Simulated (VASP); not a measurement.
# GaPH2 in VASP: notebook

The runs below take GaPH2 through single point, with PBE+D3(BJ).

Program: VASP 6.6.1. These are calculated values, not measurements. Logs are shortened: lines on timing, memory, paths and dates and some standing lists are left out, and cuts for length are marked.

### Step 1. The cell of the first run

The cell holds a slab with vacuum, 4 atoms: a = 3.800 Å, b = 3.800 Å, c = 32.000 Å, α = 90.00°, β = 90.00°, γ = 120.00°.

### Step 2. Single point, PBE+D3(BJ)

The input, INCAR:

```
SYSTEM = GaPH2
ALGO = Normal ; DIPOL = 0.5 0.5 0.501
EDIFF = 1E-6 ; ENCUT = 400
GGA = PE ; GGA_COMPAT = .FALSE.
IDIPOL = 3 ; ISIF = 2
ISMEAR = 0 ; IVDW = 12
LASPH = .TRUE. ; LCHARG = .FALSE.
LDIPOL = .TRUE. ; LREAL = .FALSE.
LWAVE = .FALSE. ; NBANDS = 18
NELM = 120 ; NELMDL = -8
PREC = Accurate ; SIGMA = 0.02
```

The input, KPOINTS:

```
k-points
0
G
  9 9 1
  0 0 0
```

The input, POSCAR:

```
GaPH2
1.0
    3.8000000000      0.0000000000      0.0000000000
   -1.9000000000      3.2908965344      0.0000000000
    0.0000000000      0.0000000000     32.0000000000
Ga P H
1 1 2
Direct
    0.3333333333      0.6666666667      0.5120813133
    0.6666666667      0.3333333333      0.4882631852
    0.3333333333      0.6666666667      0.5594608616
    0.6666666667      0.3333333333      0.4449921116
```

Potentials or basis: VASP PAW PBE potentials, release 64 (Ga_d, P, H).

Started as:

```bash
$ cat potpaw_PBE.64/Ga_d/POTCAR potpaw_PBE.64/P/POTCAR potpaw_PBE.64/H/POTCAR > POTCAR
$ mpirun -np 1 vasp_std > vasp.out
```

OUTCAR:

```text
SYSTEM = GaPH2
   EDIFF = 1E-6
   ENCUT = 400
   GGA = PE
   ISIF = 2
   ISMEAR = 0
   IVDW = 12
   LASPH = .TRUE.
   LREAL = .FALSE.
   NELM = 120
   NELMDL = -8
   PREC = Accurate
 IVDW          = 12

 ion  position               nearest neighbor table
   1  0.333  0.667  0.512-   3 1.52   2 2.32   2 2.32   2 2.32
   2  0.667  0.333  0.488-   4 1.38   1 2.32   1 2.32   1 2.32
   3  0.333  0.667  0.559-   1 1.52
   4  0.667  0.333  0.445-   2 1.38

  LATTYP: Found a hexagonal cell.
 ALAT       =     3.8000000000
 C/A-ratio  =     8.4210526316

  Lattice vectors:

 A1 = (   3.8000000000,   0.0000000000,   0.0000000000)
 A2 = (  -1.9000000000,   3.2908965344,   0.0000000000)
 A3 = (   0.0000000000,   0.0000000000,  32.0000000000)

Analysis of symmetry for initial positions (statically):
=====================================================================
 Subroutine PRICEL returns:
 Original cell was already a primitive cell.

 Routine SETGRP: Setting up the symmetry group for a
 hexagonal supercell.

 Subroutine GETGRP returns: Found  6 space group operations
 (whereof  6 operations were pure point group operations)
 out of a pool of 24 trial point group operations.

The static configuration has the point symmetry C_3v.

Analysis of symmetry for dynamics (positions and initial velocities):
=====================================================================
 Subroutine PRICEL returns:
 Original cell was already a primitive cell.

 Routine SETGRP: Setting up the symmetry group for a
 hexagonal supercell.

 Subroutine GETGRP returns: Found  6 space group operations
 (whereof  6 operations were pure point group operations)
 out of a pool of 24 trial point group operations.

The dynamic configuration has the point symmetry C_3v.

 Subroutine INISYM returns: Found  6 space group operations
 (whereof  6 operations are pure point group operations),
 and found     1 'primitive' translations

----------------------------------------------------------------------------------------

                                     Primitive cell

  volume of cell :     400.1730

  direct lattice vectors                    reciprocal lattice vectors
     3.800000000  0.000000000  0.000000000     0.263157895  0.151934281  0.000000000
    -1.900000000  3.290896534  0.000000000     0.000000000  0.303868563  0.000000000
     0.000000000  0.000000000 32.000000000     0.000000000  0.000000000  0.031250000

  length of vectors
     3.800000000  3.800000000 32.000000000     0.303868563  0.303868563  0.031250000

  position of ions in fractional coordinates (direct lattice)
     0.333333333  0.666666667  0.512081313
     0.666666667  0.333333333  0.488263185
     0.333333333  0.666666667  0.559460862
     0.666666667  0.333333333  0.444992112

  ion indices of the primitive-cell ions
   primitive index   ion index
                 1           1
                 2           2
                 3           3
                 4           4

----------------------------------------------------------------------------------------

 KPOINTS: k-points

Automatic generation of k-mesh.
 Grid dimensions read from file:
 generate k-points for:    9    9    1

 Generating k-lattice:

  Cartesian coordinates                     Fractional coordinates (reciprocal lattice)
     0.029239766  0.016881587  0.000000000     0.111111111 -0.000000000  0.000000000
     0.000000000  0.033763174  0.000000000     0.000000000  0.111111111  0.000000000
     0.000000000  0.000000000  0.031250000     0.000000000  0.000000000  1.000000000

  Length of vectors
     0.033763174  0.033763174  0.031250000

  Shift w.r.t. Gamma in fractional coordinates (k-lattice)
     0.000000000  0.000000000  0.000000000

 Subroutine IBZKPT returns following result:
 ===========================================

 Found     12 irreducible k-points:

 Following reciprocal coordinates:
            Coordinates               Weight
  0.000000  0.000000  0.000000      1.000000
  0.111111 -0.000000  0.000000      6.000000
  0.222222 -0.000000  0.000000      6.000000
  0.333333  0.000000  0.000000      6.000000
  0.444444 -0.000000  0.000000      6.000000
  0.111111  0.111111  0.000000      6.000000
  0.222222  0.111111  0.000000     12.000000
  0.333333  0.111111  0.000000     12.000000
  0.444444  0.111111  0.000000      6.000000
  0.222222  0.222222  0.000000      6.000000
  0.333333  0.222222  0.000000     12.000000
  0.333333  0.333333  0.000000      2.000000
   k-points           NKPTS =     12   k-points in BZ     NKDIM =     12   number of bands    NBANDS=     18
   number of dos      NEDOS =    301   number of ions     NIONS =      4
   total plane-waves  NPLWV = 164640
   dimension x,y,z NGX =    28 NGY =   28 NGZ =  210
   dimension x,y,z NGXF=    56 NGYF=   56 NGZF=  420
   ions per type =               1   1   2
   NGX,Y,Z   is equivalent  to a cutoff of  12.25, 12.25, 10.91 a.u.
   NGXF,Y,Z  is equivalent  to a cutoff of  24.50, 24.50, 21.82 a.u.
 SYSTEM =  GaPH2
   PREC   = accura    normal or accurate (medium, high low for compatibility)
   ISTART =      0    job   : 0-new  1-cont  2-samecut
   ICHARG =      2    charge: 1-file 2-atom 10-const
   ISPIN  =      1    spin polarized calculation?
   LNONCOLLINEAR =      F non collinear calculations
   LSORBIT =      F    spin-orbit coupling
   LASPH  =      T    aspherical Exc in radial PAW
   ENCUT  =  400.0 eV  29.40 Ry    5.42 a.u.   6.20  6.20 52.18*2*pi/ulx,y,z
   NELM   =    120;   NELMIN=  2; NELMDL= -8     # of ELM steps
   EDIFF  = 0.1E-05   stopping-criterion for ELM
   LREAL  =      F    real-space projection
   EDIFFG = 0.1E-04   stopping-criterion for IOM
   NSW    =      0    number of steps for IOM
   IBRION =     -1    ionic relax: 0-MD 1-quasi-New 2-CG
   NFREE  =      0    steps in history (QN), initial steepest desc. (CG)
   ISIF   =      2    stress and relaxation
   ISYM   =      2    0-nonsym 1-usesym 2-fastsym
   POTIM  = 0.5000    time-step for ionic-motion
   TEBEG  =    0.0;   TEEND  =   0.0 temperature during run
   PSTRESS=    0.0 pullay stress
   NELECT =      20.0000    total number of electrons
   NUPDOWN=      -1.0000    fix difference up-down
   EMIN   =  10.00;   EMAX   =-10.00  energy-range for DOS
   EFERMI =   0.00;   METHOD = LEGACY
   ISMEAR =     0;   SIGMA  =   0.02  broadening in eV -4-tet -1-fermi 0-gaus
   EFERMI_NEDOS =   21; number of points for ismear=-14 and -15
   IALGO  =     38    algorithm
   IMIX   =      4    mixing-type and parameters
     AMIX     =   0.40;   BMIX     =  1.00
     AMIX_MAG =   1.60;   BMIX_MAG =  1.00
  volume/ion in A,a.u.               =     100.04       675.13
  Fermi-wavevector in a.u.,A,eV,Ry     =   0.603025  1.139553  4.947617  0.363640
  Thomas-Fermi vector in A             =   1.655853
   LORBIT       =      0    0 simple, 1 ext, 2 COOP (PROOUT), +10 PAW based schemes
   GGA     = PE    functional components
   LHFCALC =     F    Hartree Fock is set to
   AEXX    =    0.0000 exact exchange contribution
   IVDW    =    12    specifies the selected vdW correction
   LEPSILON=     F    determine dielectric tensor
   LRPA    =     F    only Hartree local field effects (RPA)
 non-spin polarized calculation
 Gauss-broadening in eV      SIGMA  =   0.02
  energy-cutoff  :      400.00
  volume of cell :      400.17
 maximum number of plane-waves:      7305
 NGX is ok and might be reduce to    28
   NGX = 13   NGY = 13   NGZ =105

 dipolmoment           0.000000      0.000000     -0.000007 electrons x Angstroem

 number of electron      19.9999997 magnetization

 dipolmoment           0.000000      0.000000      0.116134 electrons x Angstroem

 Free energy of the ion-electron system (eV)
  ---------------------------------------------------
  ext. energy  EPLUGINS =         0.00000000
  ---------------------------------------------------
  free energy    TOTEN  =       -15.36344408 eV

  energy without entropy =      -15.36344408  energy(sigma->0) =      -15.36344408

 E-fermi :  -4.1905     XC(G=0):  -1.6097

 val. band max:       -4.3061246435   @ k =   0.0000   0.0000   0.0000
 cond. band min:      -1.6256837888   @ k =   0.0000   0.0000   0.0000
 fundamental gap:      2.6804408547
 Fermi energy:        -4.1904985418

 k-point     1 :       0.0000    0.0000    0.0000
  band No.  band energies     occupation
      1     -18.0888      2.00000
      2     -18.0538      2.00000
      3     -18.0538      2.00000
      4     -17.8914      2.00000
      5     -17.8914      2.00000
      6     -15.9715      2.00000
[... 10 lines left out ...]
     17       1.2188      0.00000
     18       1.7468      0.00000

 k-point     2 :       0.1111   -0.0000    0.0000
  band No.  band energies     occupation
      1     -18.1004      2.00000
      2     -18.0474      2.00000
      3     -18.0459      2.00000
      4     -17.8963      2.00000
      5     -17.8918      2.00000
      6     -15.8441      2.00000
[... 10 lines left out ...]
     17       1.4333      0.00000
     18       1.9167      0.00000

 k-point     3 :       0.2222   -0.0000    0.0000
  band No.  band energies     occupation
      1     -18.1254      2.00000
      2     -18.0313      2.00000
      3     -18.0307      2.00000
      4     -17.9073      2.00000
      5     -17.8928      2.00000
      6     -15.4857      2.00000
[... 10 lines left out ...]
     17       2.3826      0.00000
     18       2.3901      0.00000

 k-point     4 :       0.3333    0.0000    0.0000
  band No.  band energies     occupation
      1     -18.1507      2.00000
      2     -18.0163      2.00000
      3     -18.0132      2.00000
      4     -17.9177      2.00000
      5     -17.8936      2.00000
      6     -14.9830      2.00000
[... 123 lines left out ...]
      4     -17.9170      2.00000
      5     -17.8983      2.00000
      6     -14.7265      2.00000
[... 10 lines left out ...]
     17       2.6169      0.00000
     18       3.1921      0.00000

 k-point    11 :       0.3333    0.2222    0.0000
  band No.  band energies     occupation
      1     -18.1601      2.00000
      2     -18.0133      2.00000
      3     -18.0018      2.00000
      4     -17.9174      2.00000
      5     -17.9020      2.00000
      6     -14.3711      2.00000
[... 10 lines left out ...]
     17       3.7449      0.00000
     18       4.2326      0.00000

 k-point    12 :       0.3333    0.3333    0.0000
  band No.  band energies     occupation
      1     -18.1597      2.00000
      2     -18.0088      2.00000
      3     -18.0061      2.00000
      4     -17.9104      2.00000
      5     -17.9102      2.00000
      6     -14.2393      2.00000
[... 10 lines left out ...]
     17       4.5356      0.00000
     18       4.7105      0.00000

------------------------ aborting loop because EDIFF is reached ----------------------------------------

 vacuum level on the upper side and lower side of the slab       (xc-potential included)         0.813        -0.834

 Edisp (eV)   -0.37832

 E8    (eV) :    -0.1553

  FORCE on cell =-STRESS in cart. coord.  units (eV):
  Direction    XX          YY          ZZ          XY          YZ          ZX
  --------------------------------------------------------------------------------------
  -------------------------------------------------------------------------------------
  Total       1.17764     1.17764     2.19183     0.00000     0.00000     0.00000
  in kB       4.71494     4.71494     8.77546     0.00000     0.00000     0.00000
  external pressure =        6.07 kB  Pullay stress =        0.00 kB

 VOLUME and BASIS-vectors are now :
 -----------------------------------------------------------------------------
  energy-cutoff  :      400.00
  volume of cell :      400.17
      direct lattice vectors                 reciprocal lattice vectors
     3.800000000  0.000000000  0.000000000     0.263157895  0.151934281  0.000000000
    -1.900000000  3.290896534  0.000000000     0.000000000  0.303868563  0.000000000
     0.000000000  0.000000000 32.000000000     0.000000000  0.000000000  0.031250000

 POSITION                                       TOTAL-FORCE (eV/Angst)
 -----------------------------------------------------------------------------------
     -0.00000      2.19393     16.38660         0.000000      0.000000     -0.147714
      1.90000      1.09697     15.62442        -0.000000     -0.000000      0.350340
     -0.00000      2.19393     17.90275        -0.000000     -0.000000      0.594489
      1.90000      1.09697     14.23975        -0.000000     -0.000000     -0.797114
 -----------------------------------------------------------------------------------
    total drift:                                0.000003     -0.000002     -0.000495

  FREE ENERGIE OF THE ION-ELECTRON SYSTEM (eV)
  ---------------------------------------------------
  free  energy   TOTEN  =       -15.7417593594 eV

  energy  without entropy=      -15.7417593594  energy(sigma->0) =      -15.74175936

 vacuum level on the upper side and lower side of the slab         1.863         0.184
```

Wall time 2.3 min (1 thread of Intel Xeon 8481C, shared host); peak memory 0.44 GiB.

What came out:

```yaml
Free_energy: -15.7418 eV
Largest_force: 0.797 eV/Å
Band_gap_on_the_k_mesh: 2.68 eV
Dispersion_energy_per_atom: -0.095 eV
```

Forces on the atoms (eV/Å):
```
Ga   0.000  0.000 -0.148
P    0.000  0.000  0.350
H    0.000  0.000  0.594
H    0.000  0.000 -0.797
```

Levels at points of the mesh, in eV from the valence-band top:
```tsv
k point	band 6	band 7	band 8	band 9	band 10	band 11	band 12	band 13	band 14	band 15
(0.00, 0.00, 0.00)	-11.67	-6.16	-2.04	0.00	0.00	2.68	3.75	4.63	5.17	5.30
```

### Step 3. Single point, PBE+D3(BJ)

This run uses another cell than the first one.

The input, INCAR:

```
  ALGO = Normal
  DIPOL = 0.5 0.5 0.501
  EDIFF = 1E-6
  ENCUT = 400
  GGA = PE
  GGA_COMPAT = F
  IDIPOL = 3
  ISIF = 2
  ISMEAR = 0
  IVDW = 12
  LASPH = T
  LCHARG = T
  LDIPOL = T
  LELF = T
  LREAL = F
  LVACPOTAV = T
  LVHAR = T
  LWAVE = F
  NBANDS = 18
  NELM = 120
  NELMDL = -8
  PREC = Accurate
  SIGMA = 0.02
```

The input, KPOINTS:

```
k-points
0
Gamma
  9 9 1
```

The input, POSCAR:

```
GaPH2
1.0
    4.0330000000      0.0000000000      0.0000000000
   -2.0165000000      3.4926804534      0.0000000000
    0.0000000000      0.0000000000     32.0000000000
Ga P H
1 1 2
Direct
    0.3333333333      0.6666666667      0.5128722822
    0.6666666667      0.3333333333      0.4871424616
    0.3333333333      0.6666666667      0.5640546116
    0.6666666667      0.3333333333      0.4403983616
```

Potentials or basis: VASP PAW PBE potentials, release 64 (Ga_d, P, H).

Started as:

```bash
$ cat potpaw_PBE.64/Ga_d/POTCAR potpaw_PBE.64/P/POTCAR potpaw_PBE.64/H/POTCAR > POTCAR
$ mpirun -np 1 vasp_std > vasp.out
```

It took 1.8 min on 1 thread of Intel Xeon 8481C, shared host; peak memory 0.42 GiB.

The run converged. Its results:

* Free energy: -15.6053 eV
* Largest force: 1.261 eV/Å
* Band gap on the k mesh: 2.04 eV
* Dispersion energy per atom: -0.081 eV

Forces in eV/Å, atoms in the order of the input:
```
Ga   0.000  0.000  0.277
P    0.000  0.000 -0.593
H    0.000  0.000 -0.945
H    0.000  0.000  1.261
```

Levels at points of the mesh, in eV from the valence-band top:
```tsv
k point	band 8	band 9	band 10	band 11	band 12	band 13
(0.00, 0.00, 0.00)	-1.91	0.00	0.00	2.04	3.80	4.89
```
